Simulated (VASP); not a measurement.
InH2F3, 6 atoms in the cell. It takes space group P-4m2 (No. 115, tetragonal). The conventional cell has a = 3.265 Å, b = 3.265 Å, c = 7.685 Å, α = 90.00°, β = 90.00°, γ = 90.00°. In (site symmetry -4m2) has 10 F at 2.80 to 3.84 Å and 4 H at 3.19 Å and 4 In at 3.27 Å within 3.9 Å. H (site symmetry 2mm) has 4 F at 1.97 to 2.00 Å within 2.6 Å. F (site symmetry 2mm) has 2 H at 2.00 Å within 2.6 Å. F (site symmetry -4m2) has 4 H at 1.97 Å within 2.6 Å. The cell was generated, and may not be a known phase.

| Property | Result |
| --- | --- |
| Program | VASP 6.6.1 |
| Task | relaxation of cell and atoms |
| Functional | PBE |
| Potentials or basis | VASP PAW PBE potentials, release 64 (In_d, H, F) |
| Cutoff | 600 eV |
| k mesh | 4 × 4 × 2 |
| Occupations | gaussian, width 0.15 eV |
| Spin | no spin polarisation |
| Dipole correction | no |
| Further INCAR settings | ALGO = Normal; EDIFF = 1e-07; IBRION = 2; EDIFFG = -0.08; NSW = 36; ISIF = 3 |

Potentials or basis: VASP PAW PBE potentials, release 64 (In_d, H, F).

Command:

```bash
$ cat potpaw_PBE.64/In_d/POTCAR potpaw_PBE.64/H/POTCAR potpaw_PBE.64/F/POTCAR > POTCAR
$ mpirun -np 1 vasp_std > vasp.out
```

Hardware: 1 thread of Intel Xeon 8481C (shared host).

Question: How long does it take, and how much memory?

Answer: Wall time 2.2 min on 1 thread of Intel Xeon 8481C (shared host), peak memory 0.24 GiB. Counts: scf iterations 107, k points 12, ion steps 10.
